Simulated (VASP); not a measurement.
Input of a VASP 6.6.1 run:

The input INCAR:

```
PREC = Accurate
ENCUT = 600
EDIFF = 1E-7
ISMEAR = 1
SIGMA = 0.15
LREAL = False
LASPH = True
NELM = 120
ALGO = Normal
ISIF = 3
LWAVE = False
LCHARG = False
GGA = PE
IVDW = 13
IBRION = 2
NSW = 80
EDIFFG = -0.01
GGA_COMPAT = False
NELMIN = 4
```

File KPOINTS:

```
regular mesh
0
Gamma
  8 8 8
```

POSCAR

```
AlC3
1.0
    3.2079290000      0.0000000000      0.0000000000
    0.0000000000      3.2079290000      0.0000000000
    0.0000000000      0.0000000000      3.2079290000
Al C
1 3
Direct
    0.0000000000      0.0000000000      0.0000000000
    0.0000000000      0.5000000000      0.5000000000
    0.5000000000      0.0000000000      0.5000000000
    0.5000000000      0.5000000000      0.0000000000
```

Potentials or basis: VASP PAW PBE potentials, release 64 (Al, C).

Launch:

```console
$ cat potpaw_PBE.64/Al/POTCAR potpaw_PBE.64/C/POTCAR > POTCAR
$ mpirun -np 1 vasp_std > vasp.out
```

Question: Estimate the relaxed volume.

Answer: 8.50 Å³/atom.

Question: Predict the dispersion energy per atom.

Answer: -0.276 eV.

Question: Estimate the space group after relaxing (to 0.1 Å).

Answer: Pm-3m (No. 221).

Step by step:
| step | energy change (eV) | largest force (eV/Å) | pressure (GPa) | volume (Å³) |
| --- | --- | --- | --- | --- |
| 1 | 0.0000 | 0.0000 | 9.79 | 33.01 |
| 2 | 0.0352 | 0.0000 | -14.16 | 35.48 |
| 3 | -0.0482 | 0.0000 | -0.16 | 34.02 |

Caveat: an odd number of electrons without spin polarisation forces a metal; a magnetic or distorted state may lie lower.

The PBE+D4 cell relaxation behind this (4 atoms in its input) took 31 s of wall time on one MPI rank of Intel Xeon 8481C. The host was shared with other jobs.
